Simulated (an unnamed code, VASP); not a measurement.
## ScTa3: VASP beside the unnamed code

Contents of INCAR:

```
PREC     = Accurate       # precision mode
ENCUT    = 600            # plane-wave cutoff, eV
EDIFF    = 1E-7           # SCF threshold, eV
ISMEAR   = 0              # smearing method
SIGMA    = 0.1            # smearing width, eV
LREAL    = F              # projectors in reciprocal space
LASPH    = T              # aspherical terms in the spheres
NELM     = 100            # most SCF steps
ALGO     = Normal         # electronic algorithm
ISIF     = 3              # what is computed and relaxed
LWAVE    = F              # write WAVECAR
LCHARG   = F              # write CHGCAR
GGA      = PE             # functional
IBRION   = 2              # ionic algorithm
NSW      = 90             # ionic steps
EDIFFG   = -0.04          # ionic threshold
```

File KPOINTS:

```
regular mesh
0
Gamma
  4 4 4
```

POSCAR

```
ScTa3
1.0
    4.0611395980      0.0000000000      0.0000000000
    0.0000000000      4.0611395980      0.0000000000
    0.0000000000      0.0000000000      4.0193967512
Sc Ta
1 3
Direct
    0.0000000000      0.0000000000      0.0000000000
    0.0000000000      0.5000000000      0.5000000000
    0.5000000000      0.0000000000      0.5000000000
    0.5000000000      0.5000000000      0.0000000000
```

Input for the unnamed code:

```yaml
crystal:
  lattice:
    - [4.061139598, 0.0, 0.0]
    - [0.0, 4.061139598, 0.0]
    - [0.0, 0.0, 4.0193967512]
  atoms:
    - { symbol: Sc, position: [0.0, 0.0, 0.0] }
    - { symbol: Ta, position: [0.0, 0.5, 0.5] }
    - { symbol: Ta, position: [0.5, 0.0, 0.5] }
    - { symbol: Ta, position: [0.5, 0.5, 0.0] }
basis:
  ecutwfc: 420
kpoints:
  mp_grid: { grid: [4, 4, 4] }
hamiltonian:
  xc: pbe
scf:
  occupations: { method: gaussian, width: 0.1 }
  lower_state_search: "off"
output:
  forces: true
  stress: true
  eigenvalues: true
relax:
  adjacent_minimum: "off"
  f_tol: 0.04
  max_steps: 70
  cell: { stress_tol: 0.4 }
```

Alike in both runs: task relaxation of cell and atoms; functional PBE; k mesh 4 × 4 × 4; occupations gaussian, width 0.1 eV; no spin polarisation.

```csv
,VASP,unnamed code
version,VASP 6.6.1,unnamed code
potentials or method,"VASP PAW PBE potentials, release 64 (Sc_sv, Ta_pv), cutoff 600 eV","scalar-relativistic, plane waves, PAW"
valence electrons in the cell,44,50
```

VASP gave:

| Quantity | Value |
| --- | --- |
| gap on the k mesh at the Fermi level, each at its own relaxed structure (eV) | none |
| relaxed volume (Å³/atom) | 19.54 |
| relaxed length of the cell vector where the two differ most in proportion (Å) | 4.237 |

Q: Estimate the unnamed code's values.

A: gap on the k mesh at the Fermi level, each at its own relaxed structure (eV): none; relaxed volume (Å³/atom): 19.50; relaxed length of the cell vector where the two differ most in proportion (Å): 4.231.

A gap of «none» marks a metal or a gap that the smearing closes. VASP's potentials hold 44 valence electrons a cell and the unnamed code's 50, so a difference there can come from the potentials and not from the codes.

The k mesh is coarse, so the values compare programs but aren't converged. Spin-orbit coupling is off throughout. Noted on VASP's run: the volume moved by over 15 %.

Cost of the runs:

- unnamed code: 12 s of wall time on 1 thread of an Arm Neoverse V1, started by `dft run input.yaml --threads 1 --pin off --max-ram 2560MiB --backend cpu --events-out ev --progress --plain --runs-dir out`.

Each time is that of a single run on a host shared with other jobs, which can slow it. The unnamed code's time covers its whole relaxation, of 5 steps. The unnamed code was a development build.
